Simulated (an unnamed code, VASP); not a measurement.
# CdAg in VASP and in the unnamed code

```
CELL_PARAMETERS angstrom
3.33000 0.00000 0.00000
0.00000 3.33000 0.00000
0.00000 0.00000 3.33000
ATOMIC_POSITIONS crystal
Cd 0.50000 0.50000 0.50000
Ag 0.00000 0.00000 0.00000
```

Alike in both runs: task relaxation of cell and atoms; functional PBEsol; k mesh 10 × 10 × 10; no spin polarisation.

```csv
,VASP,unnamed code
version,VASP 6.6.1,unnamed code
potentials or method,"VASP PAW PBE potentials, release 64 (Cd, Ag), cutoff 500 eV","plane waves, PAW"
occupations,"methfessel-paxton of order 1, width 0.1 eV","cold, width 0.1 eV"
valence electrons in the cell,23,39
```

|  | VASP | unnamed code | unnamed code less VASP |
| --- | --- | --- | --- |
| relaxed volume (Å³/atom) | 18.17 | 18.10 | -0.075 |
| relaxed length of the cell vector where the two differ most in proportion (Å) | 3.312 | 3.308 | -0.0045 |

VASP's potentials were made for PBE, not for PBEsol. VASP's potentials hold 23 valence electrons a cell and the unnamed code's 39, so a difference there can come from the potentials and not from the codes.
